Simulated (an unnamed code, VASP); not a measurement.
## CdS: VASP beside the unnamed code

File POSCAR:

```
CdS
1.0
    0.0000000000      2.9686069915      2.9686069915
    2.9686069915      0.0000000000      2.9686069915
    2.9686069915      2.9686069915      0.0000000000
Cd S
1 1
Direct
    0.0000000000      0.0000000000      0.0000000000
    0.2500000000      0.2500000000      0.2500000000
```

File INCAR.step1:

```
SYSTEM = CdS
ALGO     = Normal         ! electronic algorithm
EDIFF    = 1E-4           ! SCF threshold, eV
ENCUT    = 520            ! plane-wave cutoff, eV
GGA      = PE             ! functional
GGA_COMPAT= .False.      
ISMEAR   = -1             ! smearing method
LASPH    = .True.         ! aspherical terms in the spheres
LCHARG   = .False.        ! write CHGCAR
LREAL    = .False.        ! projectors in reciprocal space
LSORBIT  = .True.         ! spin-orbit coupling
LWAVE    = .True.         ! write WAVECAR
MAGMOM   = 0 0 0 0 0 0    ! initial moments
NBANDS   = 30             ! bands
NELM     = 150            ! most SCF steps
PREC     = Accurate       ! precision mode
SIGMA    = 0.02           ! smearing width, eV
```

INCAR.step2

```
SYSTEM = CdS
ALGO     = Normal         ! electronic algorithm
EDIFF    = 1E-7           ! SCF threshold, eV
ENCUT    = 520            ! plane-wave cutoff, eV
GGA_COMPAT= .False.      
ISIF     = 2              ! what is computed and relaxed
ISMEAR   = -1             ! smearing method
ISTART   = 1            
LASPH    = .True.         ! aspherical terms in the spheres
LCHARG   = .True.         ! write CHGCAR
LMIXTAU  = .True.       
LORBIT   = 11             ! projections on sites
LORBMOM  = .True.       
LREAL    = .False.        ! projectors in reciprocal space
LSORBIT  = .True.         ! spin-orbit coupling
LVHAR    = .True.       
LWAVE    = .False.        ! write WAVECAR
MAGMOM   = 0 0 0 0 0 0    ! initial moments
METAGGA  = R2SCAN         ! meta-GGA
NBANDS   = 30             ! bands
NELM     = 150            ! most SCF steps
PREC     = Accurate       ! precision mode
SIGMA    = 0.02           ! smearing width, eV
```

KPOINTS

```
k-points
0
Gamma
  8 8 8
  0 0 0
```

Input for the unnamed code:

```yaml
crystal:
  lattice:
    - [0.0, 2.9686069915, 2.9686069915]
    - [2.9686069915, 0.0, 2.9686069915]
    - [2.9686069915, 2.9686069915, 0.0]
  atoms:
    - { symbol: Cd, position: [0.0, 0.0, 0.0] }
    - { symbol: S, position: [0.25, 0.25, 0.25] }
kpoints:
  mp_grid: { grid: [8, 8, 8] }
  band_path:
    path:
      - [0.0, 0.0, 0.0]
      - [-0.5, -0.5, 0.0]
      - [-0.375, -0.375, 0.25]
      - [-0.375, 0.0, 0.375]
      - [0.0, 0.0, 0.5]
      - [-0.5, -0.25, 0.25]
    npoints: 1
hamiltonian:
  xc: r2scan
scf:
  occupations: { method: fermi_dirac, width: 0.02 }
  n_extra_bands: 8
magnetization:
  noncollinear: true
  spin_orbit: true
output:
  forces: true
  stress: true
  eigenvalues: true
```

Change from the starting cell: hydrostatic strain +1.0%.

Alike in both runs: task single point; functional r2SCAN; k mesh 8 × 8 × 8; occupations fermi-dirac, width 0.02 eV; non-collinear spin, spin-orbit coupling.

|  | VASP | unnamed code |
| --- | --- | --- |
| version | VASP 6.6.1 | unnamed code |
| potentials or method | VASP PAW PBE potentials, release 64 (Cd, S) | plane waves, PAW |
| plane-wave cutoff (eV) | 520 | 500 |
| valence electrons in the cell | 18 | 26 |

|  | VASP | unnamed code | unnamed code less VASP |
| --- | --- | --- | --- |
| pressure (GPa) | -1.5 | -1.8 | -0.28 |

VASP's potentials were made for PBE, not for r2SCAN. VASP's potentials hold 18 valence electrons a cell and the unnamed code's 26, so a difference there can come from the potentials and not from the codes.

Run times:

- unnamed code: 6.6 s of wall time on 1 NVIDIA H100 GPU, with 2 threads of an AMD EPYC 7R13 (Zen 3).

Each time is that of a single run on a shared host, so it is rough. A run may also have computed things that aren't shown. The unnamed code was a development build. These times show the scale of the cost.
